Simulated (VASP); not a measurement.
Wanted: the native input for a VASP 6.6.1 run.

```
Task                   : single point
Functional             : PBE
Potentials or basis    : VASP PAW PBE potentials, release 64 (Ca_sv, In_d, H)
Cutoff                 : 500 eV
k mesh                 : 6 × 6 × 4
Occupations            : gaussian, width 0.1 eV
Spin                   : no spin polarisation
Dipole correction      : no
Further INCAR settings : ALGO = Normal; EDIFF = 1e-06; NBANDS = 19
```

The structure of CaInH lies in POSCAR:

```
CaInH
1.0
    3.8373007674      0.0000000000      0.0000000000
    0.0000000000      5.2469342960      0.0000000000
    0.0000000000      0.0000000000      4.0433453064
Ca In H
1 1 1
Direct
    0.0000000000      0.0000000000      0.0000000000
    0.5000000000      0.5000000000      0.0000000000
    0.5000000000      0.5000000000      0.5000000000
```

The cell was generated, and may not be a known phase.

One way to write it, as run:

INCAR

```
SYSTEM = CaInH
ALGO = Normal
EDIFF = 1E-6
ENCUT = 500
GGA = PE
GGA_COMPAT = .False.
ISIF = 2
ISMEAR = 0
LASPH = .True.
LCHARG = .False.
LREAL = .False.
LWAVE = .False.
NBANDS = 19
NELM = 120
PREC = Accurate
SIGMA = 0.1
```

KPOINTS

```
k-points
0
Gamma
  6 6 4
  0 0 0
```

Potentials or basis: VASP PAW PBE potentials, release 64 (Ca_sv, In_d, H).

The run is started by

```console
$ cat potpaw_PBE.64/Ca_sv/POTCAR potpaw_PBE.64/In_d/POTCAR potpaw_PBE.64/H/POTCAR > POTCAR
$ mpirun -np 1 vasp_std > vasp.out
```

It gave:

```yaml
Pressure: 0.0 GPa
Band_gap_on_the_k_mesh: zero (bands 12 and 13 overlap by 1.62 eV)
```

Caveat: the k points lie up to 0.39 Å⁻¹ apart, too coarse for converged energies and pressures of a metal; spin-orbit coupling is left out, which moves the levels of the heavy elements.

Run time: 77 s on 1 thread of Intel(R) Xeon(R) Processor (Emerald Rapids) (shared host), peak memory 0.23 GiB.
